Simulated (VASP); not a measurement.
PC2: relaxation of cell and atoms with PBE

PC2:

```xyz
6
Lattice="3.7322 0.0000 0.0000 0.0000 4.5942 0.0000 0.0000 0.0000 2.8497" Properties=species:S:1:pos:R:3 pbc="T T T"
P     0.0000    0.0000    0.0000
P     1.8661    2.2971    1.4248
C     0.5589    1.8696    0.0000
C     3.1732    2.7247    0.0000
C     2.4250    0.4275    1.4248
C     1.3071    4.1667    1.4248
```

The cell was generated, and may not be a known phase.

| Property | Result |
| --- | --- |
| Program | VASP 6.6.1 |
| Task | relaxation of cell and atoms |
| Functional | PBE |
| Potentials or basis | VASP PAW PBE potentials, release 64 (P, C) |
| Cutoff | 600 eV |
| k mesh | 6 × 4 × 6 |
| Occupations | gaussian, width 0.1 eV |
| Spin | no spin polarisation |
| Dipole correction | no |
| Further INCAR settings | ALGO = Normal; EDIFF = 1e-06; IBRION = 2; EDIFFG = -0.04; NSW = 90; ISIF = 3 |

```
Relaxed volume                        : 8.10 Å³/atom
Relaxed cell                          : a = 3.739 Å, b = 4.574 Å, c = 2.840 Å, α = 90.00°, β = 90.00°, γ = 90.00°
Space group after relaxing (to 0.1 Å) : Pnnm (No. 58)
Energy gained by relaxing             : 0.4 meV/atom
Ionic steps                           : 5
Pressure after relaxing               : 0.3 GPa
Largest force after relaxing          : 0.028 eV/Å
Band gap on the k mesh                : zero (bands 13 and 14 overlap by 5.88 eV)
```

Forces on the atoms (eV/Å):
```
P    0.000  0.000  0.000
P    0.000  0.000  0.000
C   -0.023 -0.016  0.000
C    0.023  0.016  0.000
C   -0.023  0.016  0.000
C    0.023 -0.016  0.000
```

Stress tensor (GPa, compression positive):
```
 0.54  0.00  0.00
 0.00  0.34  0.00
 0.00  0.00 -0.10
```

The path:
```tsv
step	energy change (eV)	largest force (eV/Å)	pressure (GPa)	volume (Å³)
1	0.0000	0.1180	-0.67	48.86
2	-0.0004	0.2797	-0.61	48.62
3	-0.0019	0.0975	-0.64	48.74
4	-0.0021	0.0701	1.06	48.43
5	-0.0027	0.0282	0.26	48.57
```

Final structure:
```
P C
1.0
     3.73902    0.00000    0.00000
     0.00000    4.57369    0.00000
     0.00000    0.00000    2.84032
P C
2 4
Direct
  0.00000 0.00000 0.00000
  0.50000 0.50000 0.50000
  0.15005 0.40652 0.00000
  0.84995 0.59348 0.00000
  0.65005 0.09348 0.50000
  0.34995 0.90652 0.50000
```

Levels at points of the mesh, in eV from the Fermi level:
```tsv
k point	band 10	band 11	band 12	band 13	band 14	band 15	band 16	band 17
(0.00, 0.00, 0.00)	-3.70	-1.66	0.86	2.35	2.54	3.14	5.30	5.66
(0.50, 0.00, 0.00)	-2.79	-0.73	-0.73	0.27	0.27	5.85	5.85	7.09
(0.00, 0.50, 0.00)	-3.71	-2.10	-2.10	2.82	2.82	4.50	4.50	6.96
(0.50, 0.50, 0.00)	-2.45	-2.08	-2.08	-1.00	-1.00	3.45	3.45	7.16
(0.00, 0.00, 0.50)	-5.92	-2.78	-2.78	-1.87	-1.87	3.68	3.68	5.02
(0.50, 0.00, 0.50)	-6.70	-3.74	-3.74	1.09	1.09	7.20	7.20	7.32
(0.00, 0.50, 0.50)	-4.47	-3.40	-3.40	-3.07	-3.07	1.03	1.03	8.48
(0.50, 0.50, 0.50)	-3.71	-1.39	-1.39	-0.33	-0.33	5.27	5.27	6.93
```

Run time: 94 s on 1 thread of Intel(R) Xeon(R) Platinum 8375C CPU @ 2.90GHz (Ice Lake) (shared host), peak memory 0.19 GiB.

Caveat: the k points lie up to 0.37 Å⁻¹ apart in the final cell, too coarse for converged energies and pressures of a metal.
